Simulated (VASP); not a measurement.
Write the native input for VASP 6.6.1 that does the following.

```
Task                   : single point
Functional             : PBE
Potentials or basis    : VASP PAW PBE potentials, release 64 (Zn, Au)
Cutoff                 : 500 eV
k mesh                 : 6 × 6 × 3
Occupations            : methfessel-paxton, width 0.15 eV
Spin                   : no spin polarisation
Dipole correction      : no
Further INCAR settings : ALGO = Normal; EDIFF = 1e-06; NBANDS = 31
```

The structure of ZnAu lies in POSCAR:

```
ZnAu
1.0
    3.1470000000      0.0000000000      0.0000000000
    0.0000000000      3.1470000000      0.0000000000
    0.0000000000      0.0000000000      6.2940000000
Zn Au
2 2
Direct
    0.5000000000      0.5000000000      0.2500000000
    0.5000000000      0.5000000000      0.7500000000
    0.0000000000      0.0000000000      0.0000000000
    0.0000000000      0.0000000000      0.5000000000
```

These files were run (other wordings do the same):

INCAR

```
SYSTEM = ZnAu
ALGO     = Normal         ! electronic algorithm
EDIFF    = 1E-6           ! SCF threshold, eV
ENCUT    = 500            ! plane-wave cutoff, eV
GGA      = PE             ! functional
GGA_COMPAT= .False.      
ISIF     = 2              ! what is computed and relaxed
ISMEAR   = 1              ! smearing method
LASPH    = .True.         ! aspherical terms in the spheres
LCHARG   = .True.         ! write CHGCAR
LELF     = .True.         ! ELF
LREAL    = .False.        ! projectors in reciprocal space
LVHAR    = .True.       
LWAVE    = .False.        ! write WAVECAR
NBANDS   = 31             ! bands
NELM     = 120            ! most SCF steps
PREC     = Accurate       ! precision mode
SIGMA    = 0.15           ! smearing width, eV
```

KPOINTS

```
k-points
0
Gamma
  6 6 3
  0 0 0
```

Potentials or basis: VASP PAW PBE potentials, release 64 (Zn, Au).

Launch:

```sh
$ cat potpaw_PBE.64/Zn/POTCAR potpaw_PBE.64/Au/POTCAR > POTCAR
$ mpirun -np 1 vasp_std > vasp.out
```

Results of the run:

- Pressure: 5.1 GPa
- Band gap on the k mesh: zero (bands 23 and 24 overlap by 3.84 eV)

Caveat: the cell stands under pressure; spin-orbit coupling is left out, which moves the levels of the heavy elements.

Wall time 28 s on 1 thread of AMD EPYC 7R43 64-Core Processor (Zen 3), on a shared host, peak memory 0.15 GiB.
